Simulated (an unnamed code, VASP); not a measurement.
One calculation of Sn5As3, two programs

INCAR

```
SYSTEM = Sn5As3
PREC     = Accurate       ! precision mode
ENCUT    = 600            ! plane-wave cutoff, eV
EDIFF    = 1E-7           ! SCF threshold, eV
ISMEAR   = 0              ! smearing method
SIGMA    = 0.2            ! smearing width, eV
LREAL    = .False.        ! projectors in reciprocal space
LASPH    = .True.         ! aspherical terms in the spheres
NELM     = 60             ! most SCF steps
ALGO     = Fast           ! electronic algorithm
ISIF     = 3              ! what is computed and relaxed
LWAVE    = .False.        ! write WAVECAR
LCHARG   = .False.        ! write CHGCAR
GGA      = PE             ! functional
IBRION   = 2              ! ionic algorithm
NSW      = 36             ! ionic steps
EDIFFG   = -0.08          ! ionic threshold
```

Contents of KPOINTS:

```
Automatic mesh
0
Gamma
  3 3 4
  0 0 0
```

Contents of POSCAR:

```
Sn5As3
1.0
    7.8161955000      0.0000000000      0.0000000000
   -3.9080977500      6.7690238700      0.0000000000
    0.0000000000      0.0000000000      4.7951184400
Sn As
5 3
Direct
    0.6666666700      0.3333333300      0.5000000000
    0.3333333300      0.6666666700      0.5000000000
    0.0000000000      0.3177340000      0.5000000000
    0.3177340000      0.0000000000      0.5000000000
    0.6822660000      0.6822660000      0.5000000000
    0.0000000000      0.6640669700      0.0000000000
    0.3359330300      0.3359330300      0.0000000000
    0.6640669700      0.0000000000      0.0000000000
```

Input for the unnamed code:

```yaml
crystal:
  lattice:
    - [7.8161955, 0.0, 0.0]
    - [-3.90809775, 6.76902387, 0.0]
    - [0.0, 0.0, 4.79511844]
  atoms:
    - { symbol: Sn, position: [0.66666667, 0.33333333, 0.5] }
    - { symbol: Sn, position: [0.33333333, 0.66666667, 0.5] }
    - { symbol: Sn, position: [0.0, 0.317734, 0.5] }
    - { symbol: Sn, position: [0.317734, 0.0, 0.5] }
    - { symbol: Sn, position: [0.682266, 0.682266, 0.5] }
    - { symbol: As, position: [0.0, 0.66406697, 0.0] }
    - { symbol: As, position: [0.33593303, 0.33593303, 0.0] }
    - { symbol: As, position: [0.66406697, 0.0, 0.0] }
basis:
  ecutwfc: 420
kpoints:
  mp_grid: { grid: [3, 3, 4] }
hamiltonian:
  xc: pbe
scf:
  occupations: { method: gaussian, width: 0.2 }
  lower_state_search: "off"
output:
  forces: true
  stress: true
  eigenvalues: true
relax:
  adjacent_minimum: "off"
  f_tol: 0.08
  max_steps: 16
  cell: { stress_tol: 0.8 }
```

Change from the starting cell: species swapped into the Yb3Si5 type (P-62m, No. 189).

Alike in both runs: task relaxation of cell and atoms; functional PBE; k mesh 3 × 3 × 4; occupations gaussian, width 0.2 eV; no spin polarisation.

```csv
,VASP,unnamed code
version,VASP 6.6.1,unnamed code
potentials or method,"VASP PAW PBE potentials, release 64 (Sn_d, As)","scalar-relativistic, plane waves, PAW"
plane-wave cutoff (eV),600,420
valence electrons in the cell,85,115
```

The unnamed code gave:

* gap on the k mesh at the Fermi level, each at its own relaxed structure (eV): none
* relaxed volume (Å³/atom): 26.00
* relaxed length of the cell vector where the two differ most in proportion (Å): 3.923

Problem. Estimate VASP's values.

Solution. gap on the k mesh at the Fermi level, each at its own relaxed structure (eV): none; relaxed volume (Å³/atom): 25.62; relaxed length of the cell vector where the two differ most in proportion (Å): 3.277.

A gap of «none» marks a metal or a gap that the smearing closes. One of these differences is far larger than is usual between the two programs; its cause wasn't traced. VASP's potentials hold 85 valence electrons a cell and the unnamed code's 115, so a difference there can come from the potentials and not from the codes.

Noted on VASP's run: the volume moved by over 15 %.

Cost of the runs:

- unnamed code: 74 s of wall time on 1 thread of an Intel Xeon 6975P-C (Granite Rapids), started by `dft run input.yaml --threads 1 --pin off --max-ram 2560MiB --backend cpu --events-out ev --progress --plain --runs-dir out`.

Each run was timed once on a host shared with other jobs, which can slow it. The unnamed code's time covers its whole relaxation, of 8 steps. The unnamed code was a development build.
